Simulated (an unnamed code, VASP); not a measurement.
**One calculation of As2Pt, two programs**

INCAR

```
PREC = Accurate
ENCUT = 500
EDIFF = 1E-6
ISMEAR = -1
SIGMA = 0.02
LREAL = F
LASPH = T
NELM = 200
ALGO = Normal
ISIF = 2
LWAVE = F
LCHARG = F
MAGMOM = 0 0 0 0 0 0 0 0 0 0 0 0 0 0 0 0 0 0 0 0 0 0 0 0 0 0 0 0 0 0 0 0 0 0 0 0
LORBIT = 11
LSORBIT = T
GGA_COMPAT = F
LORBMOM = T
LMAXMIX = 4
GGA = PE
NBANDS = 102
```

File KPOINTS:

```
regular mesh
0
Gamma
  4 4 4
```

File POSCAR:

```
As2Pt
1.0
    6.0093797585      0.0000000000      0.0000000000
    0.0000000000      6.0093797585      0.0000000000
    0.0000000000      0.0000000000      6.0093797585
As Pt
8 4
Direct
    0.3840512993      0.3840512993      0.3840512993
    0.1159487007      0.6159487007      0.8840512993
    0.8840512993      0.1159487007      0.6159487007
    0.6159487007      0.8840512993      0.1159487007
    0.6159487007      0.6159487007      0.6159487007
    0.8840512993      0.3840512993      0.1159487007
    0.1159487007      0.8840512993      0.3840512993
    0.3840512993      0.1159487007      0.8840512993
    0.0000000000      0.0000000000      0.0000000000
    0.5000000000      0.0000000000      0.5000000000
    0.5000000000      0.5000000000      0.0000000000
    0.0000000000      0.5000000000      0.5000000000
```

Input for the unnamed code:

```yaml
crystal:
  lattice:
    - [6.0093797585, 0.0, 0.0]
    - [0.0, 6.0093797585, 0.0]
    - [0.0, 0.0, 6.0093797585]
  atoms:
    - { symbol: As, position: [0.3840512993, 0.3840512993, 0.3840512993] }
    - { symbol: As, position: [0.1159487007, 0.6159487007, 0.8840512993] }
    - { symbol: As, position: [0.8840512993, 0.1159487007, 0.6159487007] }
    - { symbol: As, position: [0.6159487007, 0.8840512993, 0.1159487007] }
    - { symbol: As, position: [0.6159487007, 0.6159487007, 0.6159487007] }
    - { symbol: As, position: [0.8840512993, 0.3840512993, 0.1159487007] }
    - { symbol: As, position: [0.1159487007, 0.8840512993, 0.3840512993] }
    - { symbol: As, position: [0.3840512993, 0.1159487007, 0.8840512993] }
    - { symbol: Pt, position: [0.0, 0.0, 0.0] }
    - { symbol: Pt, position: [0.5, 0.0, 0.5] }
    - { symbol: Pt, position: [0.5, 0.5, 0.0] }
    - { symbol: Pt, position: [0.0, 0.5, 0.5] }
kpoints:
  mp_grid: { grid: [4, 4, 4] }
  band_path:
    path:
      - [0.0, 0.0, 0.0]
      - [0.0, 0.5, 0.0]
      - [0.5, 0.5, 0.0]
      - [0.5, 0.5, 0.5]
      - [0.5, 0.0, 0.0]
      - [0.0, 0.359375, 0.380208]
    npoints: 1
hamiltonian:
  xc: pbe
scf:
  occupations: { method: fermi_dirac, width: 0.02 }
  n_extra_bands: 14
magnetization:
  noncollinear: true
  spin_orbit: true
output:
  forces: true
  stress: true
  eigenvalues: true
```

Alike in both runs: task single point; functional PBE; k mesh 4 × 4 × 4; occupations fermi-dirac, width 0.02 eV; non-collinear spin, spin-orbit coupling.

```csv
,VASP,unnamed code
version,VASP 6.6.1,unnamed code
potentials or method,"VASP PAW PBE potentials, release 64 (As, Pt)","plane waves, PAW"
plane-wave cutoff (eV),500,420
valence electrons in the cell,80,192
```

```csv
,VASP,unnamed code,unnamed code less VASP
pressure (GPa),3.6,3.4,-0.25
rms of the force components (eV/Å),0.089,0.072,-0.0164
```

Atom by atom the forces differ by 0.016 eV/Å (rms over components). With one functional, cell and mesh, what is left measures potentials, basis and numerics. VASP's potentials hold 80 valence electrons a cell and the unnamed code's 192, so a difference there can come from the potentials and not from the codes.

Run times:

|  | unnamed code | VASP |
| --- | --- | --- |
| wall time | 65 s | not given |
| run on | 4 threads | 1 core |
| processor | Arm Neoverse V2 | virtual AMD Turin |
| launch command | `dft run input.yaml --threads 4 --pin off --max-ram 7372MiB --backend cpu --events-out ev --progress --plain --runs-dir out` | `mpirun -np 1 vasp_ncl > vasp.out` |

Each run was timed once on a host shared with other jobs, which can slow it. A run may also have computed things that aren't shown. The unnamed code was a development build. These times show the scale of the cost.
